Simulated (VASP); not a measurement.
# GaO2 in VASP: single point with PBE

Aim: the single point of GaO2 with PBE.

Program: VASP 6.6.1. These are calculated values, not measurements. Logs are shortened: lines on timing, memory, paths and dates and some standing lists are left out, and cuts for length are marked.

## Step 1: The cell of the first run

The typed cell holds 6 atoms: a = 4.170 Å, b = 4.171 Å, c = 2.816 Å, α = 90.00°, β = 90.00°, γ = 90.00°.

## Step 2: Single point, PBE

Contents of INCAR:

```
SYSTEM = GaO2
PREC     = Accurate       ! precision mode
ENCUT    = 520            ! plane-wave cutoff, eV
EDIFF    = 1E-6           ! SCF threshold, eV
ISMEAR   = 0              ! smearing method
SIGMA    = 0.1            ! smearing width, eV
LREAL    = .FALSE.        ! projectors in reciprocal space
LASPH    = .TRUE.         ! aspherical terms in the spheres
NELM     = 60             ! most SCF steps
ALGO     = Normal         ! electronic algorithm
ISIF     = 2              ! what is computed and relaxed
LWAVE    = .FALSE.        ! write WAVECAR
LCHARG   = .FALSE.        ! write CHGCAR
GGA      = PE             ! functional
NBANDS   = 34             ! bands
```

Contents of KPOINTS:

```
regular mesh
0
G
  4 4 6
  0 0 0
```

Contents of POSCAR:

```
GaO2
1.0
    4.1701950153      0.0000000000      0.0000000000
    0.0000000000      4.1706027647      0.0000000000
    0.0000000000      0.0000000000      2.8155172352
Ga O
2 4
Direct
    0.0000000000      0.0000000000      0.5000000000
    0.5000000000      0.5000000000      0.0000000000
    0.2989318649      0.2989729264      0.5000000000
    0.7010681351      0.7010270736      0.5000000000
    0.2010681351      0.7989729264      0.0000000000
    0.7989318649      0.2010270736      0.0000000000
```

Potentials or basis: VASP PAW PBE potentials, release 64 (Ga_d, O).

Command:

```console
> cat potpaw_PBE.64/Ga_d/POTCAR potpaw_PBE.64/O/POTCAR > POTCAR
> mpirun -np 1 vasp_std > vasp.out
```

OUTCAR:

```text
SYSTEM = GaO2
   PREC = Accurate
   ENCUT = 520
   EDIFF = 1E-6
   ISMEAR = 0
   LREAL = .FALSE.
   LASPH = .TRUE.
   NELM = 60
   ISIF = 2
   GGA = PE

 ion  position               nearest neighbor table
   1  0.000  0.000  0.500-   3 1.76   4 1.76   5 1.84   6 1.84   5 1.84   6 1.84
   2  0.500  0.500  0.000-   5 1.76   6 1.76   3 1.84   4 1.84   3 1.84   4 1.84
   3  0.299  0.299  0.500-   1 1.76   2 1.84   2 1.84
   4  0.701  0.701  0.500-   1 1.76   2 1.84   2 1.84
   5  0.201  0.799  0.000-   2 1.76   1 1.84   1 1.84
   6  0.799  0.201  0.000-   2 1.76   1 1.84   1 1.84

  LATTYP: Found a simple orthorhombic cell.
 ALAT       =     2.8155172352
 B/A-ratio  =     1.4811470387
 C/A-ratio  =     1.4812918609

  Lattice vectors:

 A1 = (   0.0000000000,   0.0000000000,   2.8155172352)
 A2 = (   4.1701950153,   0.0000000000,   0.0000000000)
 A3 = (   0.0000000000,   4.1706027647,   0.0000000000)

Analysis of symmetry for initial positions (statically):
=====================================================================
 Subroutine PRICEL returns:
 Original cell was already a primitive cell.

 Routine SETGRP: Setting up the symmetry group for a
 simple orthorhombic supercell.

 Subroutine GETGRP returns: Found  8 space group operations
 (whereof  4 operations were pure point group operations)
 out of a pool of  8 trial point group operations.

The static configuration has the point symmetry C_2h.
 The point group associated with its full space group is D_2h.

Analysis of symmetry for dynamics (positions and initial velocities):
=====================================================================
 Subroutine PRICEL returns:
 Original cell was already a primitive cell.

 Routine SETGRP: Setting up the symmetry group for a
 simple orthorhombic supercell.

 Subroutine GETGRP returns: Found  8 space group operations
 (whereof  4 operations were pure point group operations)
 out of a pool of  8 trial point group operations.

The dynamic configuration has the point symmetry C_2h.
 The point group associated with its full space group is D_2h.

 Subroutine INISYM returns: Found  8 space group operations
 (whereof  4 operations are pure point group operations),
 and found     1 'primitive' translations

----------------------------------------------------------------------------------------

                                     Primitive cell

  volume of cell :      48.9681
[... 94 lines left out ...]
   LASPH  =      T    aspherical Exc in radial PAW
   ENCUT  =  520.0 eV  38.22 Ry    6.18 a.u.   7.75  7.75  5.23*2*pi/ulx,y,z
   NELM   =     60;   NELMIN=  2; NELMDL= -5     # of ELM steps
   EDIFF  = 0.1E-05   stopping-criterion for ELM
   LREAL  =      F    real-space projection
   EDIFFG = 0.1E-04   stopping-criterion for IOM
   NSW    =      0    number of steps for IOM
   IBRION =     -1    ionic relax: 0-MD 1-quasi-New 2-CG
   NFREE  =      0    steps in history (QN), initial steepest desc. (CG)
   ISIF   =      2    stress and relaxation
   ISYM   =      2    0-nonsym 1-usesym 2-fastsym
   POTIM  = 0.5000    time-step for ionic-motion
   TEBEG  =    0.0;   TEEND  =   0.0 temperature during run
   PSTRESS=    0.0 pullay stress
   NELECT =      50.0000    total number of electrons
   NUPDOWN=      -1.0000    fix difference up-down
   EMIN   =  10.00;   EMAX   =-10.00  energy-range for DOS
   EFERMI =   0.00;   METHOD = LEGACY
   ISMEAR =     0;   SIGMA  =   0.10  broadening in eV -4-tet -1-fermi 0-gaus
   EFERMI_NEDOS =   21; number of points for ismear=-14 and -15
   IALGO  =     38    algorithm
   IMIX   =      4    mixing-type and parameters
     AMIX     =   0.40;   BMIX     =  1.00
     AMIX_MAG =   1.60;   BMIX_MAG =  1.00
  volume/ion in A,a.u.               =       8.16        55.08
  Fermi-wavevector in a.u.,A,eV,Ry     =   1.648518  3.115247 36.975352  2.717612
  Thomas-Fermi vector in A             =   2.737794
   LORBIT       =      0    0 simple, 1 ext, 2 COOP (PROOUT), +10 PAW based schemes
   GGA     = PE    functional components
   LHFCALC =     F    Hartree Fock is set to
   AEXX    =    0.0000 exact exchange contribution
   IVDW    =     0    specifies the selected vdW correction
   LEPSILON=     F    determine dielectric tensor
   LRPA    =     F    only Hartree local field effects (RPA)
 non-spin polarized calculation
 Gauss-broadening in eV      SIGMA  =   0.10
  energy-cutoff  :      520.00
  volume of cell :       48.97
 maximum number of plane-waves:      1344
 NGX is ok and might be reduce to    32
   NGX = 15   NGY = 15   NGZ = 11

 number of electron      49.9999981 magnetization

 Free energy of the ion-electron system (eV)
  ---------------------------------------------------
  ext. energy  EPLUGINS =         0.00000000
  ---------------------------------------------------
  free energy    TOTEN  =       -29.05517158 eV

  energy without entropy =      -29.01555319  energy(sigma->0) =      -29.03536239

 E-fermi :   5.3331     XC(G=0): -12.8458

 val. band max:        5.3126886450   @ k =   0.0000   0.2500   0.1667
 cond. band min:       5.3375484812   @ k =   0.2500   0.5000   0.5000
 fundamental gap:      0.0248598362
 Fermi energy:         5.3330684111

 k-point     1 :       0.0000    0.0000    0.0000
  band No.  band energies     occupation
      1     -15.3090      2.00000
      2     -12.5783      2.00000
      3     -12.0952      2.00000
      4     -12.0947      2.00000
      5      -7.6104      2.00000
      6      -7.2116      2.00000
[... 877 lines left out ...]
     33      21.7248      0.00000
     34      21.7256      0.00000

 [... further k-points ...]
[... 5 lines left out ...]
  --------------------------------------------------------------------------------------
  -------------------------------------------------------------------------------------
  Total       24.0944268     24.0991542     25.3924493      0.0000000      0.0000000      0.0000000
  in kB      788.3404289    788.4951043    830.8101525      0.0000000      0.0000000      0.0000000
  external PRESSURE =     802.5485619 kB  Pullay stress =       0.0000000 kB

 VOLUME and BASIS-vectors are now :
 -----------------------------------------------------------------------------
  energy-cutoff  :      520.00
  volume of cell :       48.97
      direct lattice vectors                 reciprocal lattice vectors
     4.170195015  0.000000000  0.000000000     0.239796939  0.000000000  0.000000000
     0.000000000  4.170602765  0.000000000     0.000000000  0.239773495  0.000000000
     0.000000000  0.000000000  2.815517235     0.000000000  0.000000000  0.355174526

 POSITION                                       TOTAL-FORCE (eV/Angst)
 -----------------------------------------------------------------------------------
      0.00000      0.00000      1.40776         0.000000      0.000000      0.000000
      2.08510      2.08530      0.00000         0.000000      0.000000      0.000000
      1.24660      1.24690      1.40776         0.361649      0.362078      0.000000
      2.92359      2.92371      1.40776        -0.361649     -0.362078     -0.000000
      0.83849      3.33220      0.00000        -0.361649      0.362078      0.000000
      3.33170      0.83840      0.00000         0.361649     -0.362078      0.000000
 -----------------------------------------------------------------------------------
    total drift:                               -0.000000     -0.000000     -0.000000

  FREE ENERGIE OF THE ION-ELECTRON SYSTEM (eV)
  ---------------------------------------------------
  free  energy   TOTEN  =       -29.0551715820 eV

  energy  without entropy=      -29.0155531897  energy(sigma->0) =      -29.03536239
```

OSZICAR:

```text
N       E                     dE             d eps       ncg     rms          rms(c)
DAV:   1     0.516551797205E+03    0.51655E+03   -0.24619E+04  2900   0.276E+03
DAV:   2     0.359478286675E+02   -0.48060E+03   -0.45214E+03  2688   0.606E+02
DAV:   3    -0.301112041522E+02   -0.66059E+02   -0.64005E+02  2728   0.179E+02
DAV:   4    -0.327410708016E+02   -0.26299E+01   -0.26072E+01  3044   0.381E+01
DAV:   5    -0.328035112934E+02   -0.62440E-01   -0.62348E-01  3078   0.566E+00    0.118E+01
DAV:   6    -0.290620044138E+02    0.37415E+01   -0.86943E+00  4206   0.607E+01    0.304E+00
DAV:   7    -0.290581902987E+02    0.38141E-02   -0.18445E+00  3036   0.126E+01    0.202E+00
DAV:   8    -0.290556245126E+02    0.25658E-02   -0.80793E-02  3602   0.261E+00    0.101E+00
DAV:   9    -0.290551719384E+02    0.45257E-03   -0.10628E-02  3774   0.119E+00    0.122E-01
DAV:  10    -0.290551477888E+02    0.24150E-04   -0.17503E-03  4048   0.554E-01    0.611E-02
DAV:  11    -0.290551718484E+02   -0.24060E-04   -0.35683E-04  3080   0.185E-01    0.145E-02
DAV:  12    -0.290551721952E+02   -0.34678E-06   -0.31815E-05  3508   0.469E-02    0.435E-03
DAV:  13    -0.290551715820E+02    0.61311E-06   -0.39242E-06  2730   0.151E-02
   1 F= -.29055172E+02 E0= -.29035362E+02  d E =-.396184E-01
```

Wall time 49 s (1 thread of Oxide Virtual Turin-like, shared host); peak memory 0.15 GiB.

What came out:

```
Free energy            : -29.0552 eV
Pressure               : 80.3 GPa
Largest force          : 0.512 eV/Å
Band gap on the k mesh : zero (band 25 reaches 5.75 eV, above the bottom of band 26 at 4.31 eV)
```

Forces in eV/Å, atoms in the order of the input:
```
Ga   0.000  0.000  0.000
Ga   0.000  0.000  0.000
O    0.362  0.362  0.000
O   -0.362 -0.362  0.000
O   -0.362  0.362  0.000
O    0.362 -0.362  0.000
```

Caveat: the k points lie up to 0.38 Å⁻¹ apart.
